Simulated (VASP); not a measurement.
# LiNbO3 (R3c) in VASP: single point with PBE

Aim: the single point of LiNbO3 with PBE.

All numbers are computed with VASP 6.6.1; they aren't measurements. Logs are shortened: lines on timing, memory, paths and dates and some standing lists are left out, and cuts for length are marked.

**1. The cell of the first run**

Symmetry: R3c, No. 161, trigonal system. Conventional cell: a = 5.190 Å, b = 5.190 Å, c = 14.017 Å, α = 90.00°, β = 90.00°, γ = 120.00°. Li (site symmetry 3) has 6 O at 2.08 to 2.27 Å within 2.8 Å. Within 2.5 Å of Nb (site symmetry 3) lie 6 O at 1.88 to 2.16 Å. O (site symmetry 1) has 2 Nb at 1.88 to 2.16 Å and 2 Li at 2.08 to 2.27 Å within 2.5 Å.

**2. Single point, PBE**

The input, POSCAR:

```
LiNbO3
1.0
    2.5947962786      1.4981063299      4.6721918219
   -2.5947962786      1.4981063299      4.6721918219
    0.0000000000     -2.9962126598      4.6721918219
Li Nb O
2 2 6
Direct
    0.2815794056      0.2815794056      0.2815794056
    0.7815794056      0.7815794056      0.7815794056
    0.0003835626      0.0003835626      0.0003835626
    0.5003835626      0.5003835626      0.5003835626
    0.1104449530      0.3580283577      0.7212337410
    0.7212337410      0.1104449530      0.3580283577
    0.3580283577      0.7212337410      0.1104449530
    0.2212337410      0.8580283577      0.6104449530
    0.8580283577      0.6104449530      0.2212337410
    0.6104449530      0.2212337410      0.8580283577
```

The input, INCAR.step1:

```
SYSTEM = LiNbO3
PREC = Accurate
ENCUT = 520
EDIFF = 1E-6
ISMEAR = 0
SIGMA = 0.02
LREAL = .False.
LASPH = .True.
NELM = 80
ALGO = Normal
ISIF = 2
LWAVE = .False.
LCHARG = .True.
LMAXMIX = 4
GGA = PE
NBANDS = 45
```

The input, KPOINTS.step1:

```
regular mesh
0
Gamma
  6 6 6
  0 0 0
```

The input, INCAR.step2:

```
SYSTEM = LiNbO3
PREC = Accurate
ENCUT = 520
EDIFF = 1E-6
ISMEAR = -5
SIGMA = 0.02
LREAL = .False.
LASPH = .True.
NELM = 80
ALGO = Normal
ISIF = 2
LWAVE = .False.
LCHARG = .False.
LMAXMIX = 4
GGA = PE
LORBIT = 11
NBANDS = 45
NEDOS = 1001
ICHARG = 11
```

The input, KPOINTS.step2:

```
regular mesh
0
Gamma
  9 9 9
  0 0 0
```

Potentials or basis: VASP PAW PBE potentials, release 64 (Li_sv, Nb_sv, O).

Started as:

```console
$ cat potpaw_PBE.64/Li_sv/POTCAR potpaw_PBE.64/Nb_sv/POTCAR potpaw_PBE.64/O/POTCAR > POTCAR
$ cp INCAR.step1 INCAR
$ cp KPOINTS.step1 KPOINTS
$ mpirun -np 1 vasp_std > vasp.out
$ cp INCAR.step2 INCAR
$ cp KPOINTS.step2 KPOINTS
$ mpirun -np 1 vasp_std > vasp.out
```

OUTCAR:

```text
SYSTEM = LiNbO3
   PREC = Accurate
   ENCUT = 520
   EDIFF = 1E-6
   ISMEAR = -5
   LREAL = .False.
   LASPH = .True.
   NELM = 80
   ISIF = 2
   GGA = PE
   LORBIT = 11
   ICHARG = 11

 ion  position               nearest neighbor table
   1  0.282  0.282  0.282-   8 2.08  10 2.08   9 2.08   5 2.27   7 2.27   6 2.27
   2  0.782  0.782  0.782-   7 2.08   6 2.08   5 2.08   9 2.27   8 2.27  10 2.27
   3  0.000  0.000  0.000-   5 1.88   6 1.88   7 1.88   9 2.16   8 2.16  10 2.16
   4  0.500  0.500  0.500-   9 1.88  10 1.88   8 1.88   5 2.16   7 2.16   6 2.16
   5  0.110  0.358  0.721-   3 1.88   2 2.08   4 2.16   1 2.27
   6  0.721  0.110  0.358-   3 1.88   2 2.08   4 2.16   1 2.27
   7  0.358  0.721  0.110-   3 1.88   2 2.08   4 2.16   1 2.27
   8  0.221  0.858  0.610-   4 1.88   1 2.08   3 2.16   2 2.27
   9  0.858  0.610  0.221-   4 1.88   1 2.08   3 2.16   2 2.27
  10  0.610  0.221  0.858-   4 1.88   1 2.08   3 2.16   2 2.27

  LATTYP: Found a trigonal (rhomboedric) cell.
 ALAT       =     5.5503753678
 COS(alpha) =     0.5628889170

  Lattice vectors:

 A1 = (   2.5947962786,   1.4981063299,   4.6721918219)
 A2 = (  -2.5947962786,   1.4981063299,   4.6721918219)
 A3 = (   0.0000000000,  -2.9962126598,   4.6721918219)

Analysis of symmetry for initial positions (statically):
=====================================================================
 Subroutine PRICEL returns:
 Original cell was already a primitive cell.

 Routine SETGRP: Setting up the symmetry group for a
 trigonal (rhombohedral) supercell.

 Subroutine GETGRP returns: Found  6 space group operations
 (whereof  3 operations were pure point group operations)
 out of a pool of 12 trial point group operations.

The static configuration has the point symmetry C_3 .
 The point group associated with its full space group is C_3v.

Analysis of symmetry for dynamics (positions and initial velocities):
=====================================================================
 Subroutine PRICEL returns:
 Original cell was already a primitive cell.

 Routine SETGRP: Setting up the symmetry group for a
 trigonal (rhombohedral) supercell.

 Subroutine GETGRP returns: Found  6 space group operations
 (whereof  3 operations were pure point group operations)
 out of a pool of 12 trial point group operations.

The dynamic configuration has the point symmetry C_3 .
 The point group associated with its full space group is C_3v.

 Subroutine INISYM returns: Found  6 space group operations
 (whereof  3 operations are pure point group operations),
 and found     1 'primitive' translations

----------------------------------------------------------------------------------------

                                     Primitive cell

  volume of cell :     108.9727

  direct lattice vectors                    reciprocal lattice vectors
     2.594796279  1.498106330  4.672191822     0.192693355  0.111251560  0.071344103
    -2.594796279  1.498106330  4.672191822    -0.192693355  0.111251560  0.071344103
     0.000000000 -2.996212660  4.672191822     0.000000000 -0.222503121  0.071344103

  length of vectors
     5.550375368  5.550375368  5.550375368     0.233661335  0.233661335  0.233661335

  position of ions in fractional coordinates (direct lattice)
     0.281579406  0.281579406  0.281579406
     0.781579406  0.781579406  0.781579406
     0.000383563  0.000383563  0.000383563
     0.500383563  0.500383563  0.500383563
     0.110444953  0.358028358  0.721233741
     0.721233741  0.110444953  0.358028358
     0.358028358  0.721233741  0.110444953
     0.221233741  0.858028358  0.610444953
     0.858028358  0.610444953  0.221233741
     0.610444953  0.221233741  0.858028358

  ion indices of the primitive-cell ions
   primitive index   ion index
                 1           1
                 2           2
                 3           3
                 4           4
                 5           5
                 6           6
                 7           7
                 8           8
                 9           9
                10          10

----------------------------------------------------------------------------------------

 KPOINTS: regular mesh

Automatic generation of k-mesh.
 Grid dimensions read from file:
 generate k-points for:    9    9    9

 Generating k-lattice:

  Cartesian coordinates                     Fractional coordinates (reciprocal lattice)
     0.021410373  0.012361284  0.007927123     0.111111111 -0.000000000  0.000000000
    -0.021410373  0.012361284  0.007927123    -0.000000000  0.111111111  0.000000000
     0.000000000 -0.024722569  0.007927123     0.000000000  0.000000000  0.111111111

  Length of vectors
     0.025962371  0.025962371  0.025962371

  Shift w.r.t. Gamma in fractional coordinates (k-lattice)
     0.000000000  0.000000000  0.000000000

 TETIRR: Found    369 inequivalent tetrahedra from     4374

 Subroutine IBZKPT returns following result:
 ===========================================

 Found     85 irreducible k-points:

 Following reciprocal coordinates:
            Coordinates               Weight
  0.000000  0.000000  0.000000      1.000000
  0.111111 -0.000000  0.000000      6.000000
  0.222222 -0.000000  0.000000      6.000000
  0.333333  0.000000  0.000000      6.000000
  0.444444 -0.000000  0.000000      6.000000
  0.111111  0.111111  0.000000      6.000000
[... 16 lines left out ...]
 -0.333333  0.333333  0.000000      6.000000
  0.444444  0.444444  0.000000      6.000000
 [... further k-points ...]
   k-points           NKPTS =     85   k-points in BZ     NKDIM =     85   number of bands    NBANDS=     45
   number of dos      NEDOS =   1001   number of ions     NIONS =     10
   total plane-waves  NPLWV =  74088
   dimension x,y,z NGX =    42 NGY =   42 NGZ =   42
   dimension x,y,z NGXF=    84 NGYF=   84 NGZF=   84
   ions per type =               2   2   6
   NGX,Y,Z   is equivalent  to a cutoff of  12.58, 12.58, 12.58 a.u.
   NGXF,Y,Z  is equivalent  to a cutoff of  25.16, 25.16, 25.16 a.u.
 SYSTEM =  LiNbO3
   PREC   = accura    normal or accurate (medium, high low for compatibility)
   ISTART =      0    job   : 0-new  1-cont  2-samecut
   ICHARG =     11    charge: 1-file 2-atom 10-const
   ISPIN  =      1    spin polarized calculation?
   LNONCOLLINEAR =      F non collinear calculations
   LSORBIT =      F    spin-orbit coupling
   LASPH  =      T    aspherical Exc in radial PAW
   ENCUT  =  520.0 eV  38.22 Ry    6.18 a.u.  10.32 10.32 10.32*2*pi/ulx,y,z
   NELM   =     80;   NELMIN=  2; NELMDL=  0     # of ELM steps
   EDIFF  = 0.1E-05   stopping-criterion for ELM
   LREAL  =      F    real-space projection
   EDIFFG = 0.1E-04   stopping-criterion for IOM
   NSW    =      0    number of steps for IOM
   IBRION =     -1    ionic relax: 0-MD 1-quasi-New 2-CG
   NFREE  =      0    steps in history (QN), initial steepest desc. (CG)
   ISIF   =      2    stress and relaxation
   ISYM   =      2    0-nonsym 1-usesym 2-fastsym
   POTIM  = 0.5000    time-step for ionic-motion
   TEBEG  =    0.0;   TEEND  =   0.0 temperature during run
   PSTRESS=    0.0 pullay stress
   NELECT =      68.0000    total number of electrons
   NUPDOWN=      -1.0000    fix difference up-down
   EMIN   =  10.00;   EMAX   =-10.00  energy-range for DOS
   EFERMI =   0.00;   METHOD = LEGACY
   ISMEAR =    -5;   SIGMA  =   0.02  broadening in eV -4-tet -1-fermi 0-gaus
   EFERMI_NEDOS =   21; number of points for ismear=-14 and -15
   IALGO  =     38    algorithm
   IMIX   =      4    mixing-type and parameters
     AMIX     =   0.40;   BMIX     =  1.00
     AMIX_MAG =   1.60;   BMIX_MAG =  1.00
  volume/ion in A,a.u.               =      10.90        73.54
  Fermi-wavevector in a.u.,A,eV,Ry     =   1.398960  2.643650 26.627801  1.957088
  Thomas-Fermi vector in A             =   2.522066
   LORBIT       =     11    0 simple, 1 ext, 2 COOP (PROOUT), +10 PAW based schemes
   GGA     = PE    functional components
   LHFCALC =     F    Hartree Fock is set to
   AEXX    =    0.0000 exact exchange contribution
   IVDW    =     0    specifies the selected vdW correction
   LEPSILON=     F    determine dielectric tensor
   LRPA    =     F    only Hartree local field effects (RPA)
 non-spin polarized calculation
 Fermi weights with tetrahedron method with Bloechl corrections
  energy-cutoff  :      520.00
  volume of cell :      108.97
 maximum number of plane-waves:      2964
 NGX is ok and might be reduce to    42

 number of electron      67.9999999 magnetization

 Free energy of the ion-electron system (eV)
  ---------------------------------------------------
  ext. energy  EPLUGINS =         0.00000000
  ---------------------------------------------------
  free energy    TOTEN  =       -80.04213527 eV

  energy without entropy =      -80.04213527  energy(sigma->0) =      -80.04213527

 E-fermi :   3.3664     XC(G=0): -10.6673

 val. band max:        3.3250820997   @ k =   0.1111   0.1111   0.1111
 cond. band min:       6.8493907489   @ k =  -0.4444   0.3333   0.0000
 fundamental gap:      3.5243086492
 Fermi energy:         3.3663743297

 k-point     1 :       0.0000    0.0000    0.0000
  band No.  band energies     occupation
      1     -50.9131      2.00000
      2     -50.8998      2.00000
      3     -39.3448      2.00000
      4     -39.3425      2.00000
      5     -27.1862      2.00000
      6     -27.1862      2.00000
[... 1141 lines left out ...]
     44      13.0507      0.00000
     45      13.3337      0.00000

 [... further k-points ...]

------------------------ aborting loop because EDIFF is reached ----------------------------------------

  FORCE on cell =-STRESS in cart. coord.  units (eV):
  Direction    XX          YY          ZZ          XY          YZ          ZX
  --------------------------------------------------------------------------------------
  -------------------------------------------------------------------------------------
  Total       -0.1986002     -0.1986002     -0.2126996     -0.0000000      0.0000000      0.0000000
  in kB       -2.9199295     -2.9199295     -3.1272276     -0.0000000      0.0000000      0.0000000
  external PRESSURE =      -2.9890288 kB  Pullay stress =       0.0000000 kB

 VOLUME and BASIS-vectors are now :
 -----------------------------------------------------------------------------
  energy-cutoff  :      520.00
  volume of cell :      108.97
      direct lattice vectors                 reciprocal lattice vectors
     2.594796279  1.498106330  4.672191822     0.192693355  0.111251560  0.071344103
    -2.594796279  1.498106330  4.672191822    -0.192693355  0.111251560  0.071344103
     0.000000000 -2.996212660  4.672191822     0.000000000 -0.222503121  0.071344103

 POSITION                                       TOTAL-FORCE (eV/Angst)
 -----------------------------------------------------------------------------------
      0.00000      0.00000      3.94678         0.000000     -0.000000      0.002989
      0.00000      0.00000     10.95507         0.000000     -0.000000      0.002989
      0.00000      0.00000      0.00538         0.000000     -0.000000     -0.020645
      0.00000      0.00000      7.01366         0.000000     -0.000000     -0.020645
     -0.64243     -1.45915      5.55854         0.008838      0.006505      0.005885
      1.58487      0.17321      5.55854        -0.010053      0.004402      0.005885
     -0.94244      1.28593      5.55854         0.001215     -0.010907      0.005885
     -1.65235     -0.21217      7.89464        -0.001215     -0.010907      0.005885
      0.64243      1.53707      7.89464        -0.008838      0.006505      0.005885
      1.00992     -1.32489      7.89464         0.010053      0.004402      0.005885
 -----------------------------------------------------------------------------------
    total drift:                                0.000000     -0.000001     -0.000980

  FREE ENERGIE OF THE ION-ELECTRON SYSTEM (eV)
  ---------------------------------------------------
  free  energy   TOTEN  =       -80.0421352705 eV

  energy  without entropy=      -80.0421352705  energy(sigma->0) =      -80.04213527

 total charge

# of ion       s       p       d       tot
------------------------------------------
    1        2.012   0.044   0.000   2.056
    2        2.012   0.044   0.000   2.056
    3        2.213   6.131   2.089  10.434
    4        2.213   6.131   2.089  10.434
    5        1.570   3.495   0.000   5.065
    6        1.570   3.495   0.000   5.065
    7        1.570   3.495   0.000   5.065
    8        1.570   3.495   0.000   5.065
    9        1.570   3.495   0.000   5.065
   10        1.570   3.495   0.000   5.065
--------------------------------------------------
tot         17.870  33.321   4.179  55.369
```

Run time: 12 min. Hardware: 1 thread of Intel Xeon Platinum 8259CL at 2.50GHz (Skylake/Cascade Lake), shared host; peak memory 0.46 GiB.

What came out:

- Valence electrons inside the program's atomic spheres: Li 2.06; Nb 10.43; O 5.07

Levels at points of the mesh, in eV from the valence-band top:
| k point | band 31 | band 32 | band 33 | band 34 | band 35 | band 36 | band 37 | band 38 |
| --- | --- | --- | --- | --- | --- | --- | --- | --- |
| (0.00, 0.00, 0.00) | -0.70 | -0.51 | -0.01 | -0.01 | 3.57 | 3.57 | 4.02 | 5.07 |

Caveat: the cutoff is under 1.25 times the usual one of these potentials, so pressure, stress and relaxed cells hold a basis-set (Pulay) error.
